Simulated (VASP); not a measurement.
A run of VASP 6.6.1 is set up as follows.

INCAR

```
SYSTEM = H3CS2N
  ALGO = Normal
  EDIFF = 1E-6
  ENCUT = 520
  GGA = PE
  ISIF = 2
  ISMEAR = -1
  LASPH = .True.
  LCHARG = .True.
  LELF = .True.
  LREAL = Auto
  LVHAR = .True.
  LWAVE = .False.
  NBANDS = 52
  NELM = 100
  PREC = Accurate
  SIGMA = 0.02
```

KPOINTS

```
k-points
0
Gamma
  1 1 1
  0 0 0
```

Contents of POSCAR:

```
H3CS2N
1.0
    8.1537950000      0.0000000000      0.0000000000
    0.0000000000      8.1537950000      0.0000000000
    0.0000000000      0.0000000000      8.1537950000
S C N H
6 3 3 9
Direct
    0.0694768510      0.6761391475      0.9783787795
    0.3074519288      0.7588123076      0.6867844973
   -0.0383625048      0.2300401224      0.1281366529
    0.1807133979      0.0385464682      0.3840542962
    0.5455373847      0.1377640718      0.8416203743
    0.4500971633      0.4246734189      1.0789577123
    0.1940568778      0.7222281159      0.8394618702
    0.0660306029      0.1319017709      0.2633742938
    0.4876379649      0.2840517820      0.9493616163
    0.6119727072      0.4476565820      0.4968729285
    0.5837404546      0.0649022940      0.3505606898
    0.8042267435      0.7801888568      0.6061962559
    0.6856684525      0.4201847115      0.3951534224
    0.6052273819      0.3427974336      0.5618733363
    0.4893549568      0.4526235943      0.4515933991
    0.6370775817      0.0041085163      0.4462829885
    0.4998408716     -0.0000858496      0.2916188106
    0.6738334726      0.1009836524      0.2682922492
    0.9051000178      0.7752463730      0.5437958644
    0.8419760369      0.8129711380      0.7128827742
    0.7384536894      0.6634702001      0.5921537149
```

Potentials or basis: VASP PAW PBE potentials, release 64 (S, C, N, H).

Command:

```console
$ cat potpaw_PBE.64/S/POTCAR potpaw_PBE.64/C/POTCAR potpaw_PBE.64/N/POTCAR potpaw_PBE.64/H/POTCAR > POTCAR
$ mpirun -np 1 vasp_gam > vasp.out
```

Problem. Estimate the pressure.

Solution. -0.6 GPa.

Problem. Estimate the largest force.

Solution. 4.514 eV/Å.

Forces in eV/Å, atoms in the order of the input:
```
S    0.491  0.259 -0.244
S   -0.424 -0.198  1.053
S    0.806 -1.016  1.425
S   -0.428  0.214 -0.092
S   -0.201  0.015 -0.253
S    0.055 -0.893 -1.201
C   -0.014 -0.092 -0.738
C   -0.507  0.829 -1.321
C    0.181  0.896  1.428
N   -0.993  0.598 -1.283
N    1.279  1.406  0.257
N   -3.585 -1.819 -2.052
H   -0.713  0.096  0.717
H    0.297 -0.674  0.390
H    1.504  0.162  0.255
H   -0.021 -0.424 -0.261
H   -0.647 -0.910 -0.492
H   -0.456 -0.299  0.451
H    1.976 -0.276 -1.817
H    0.243  0.239  3.078
H    1.157  1.887  0.699
```

Caveat: the k points lie up to 0.77 Å⁻¹ apart.

The PBE single point behind this (21 atoms in its input) took 41 s of wall time on one MPI rank of Intel Xeon 8481C. The host was shared with other jobs, which can slow a run.
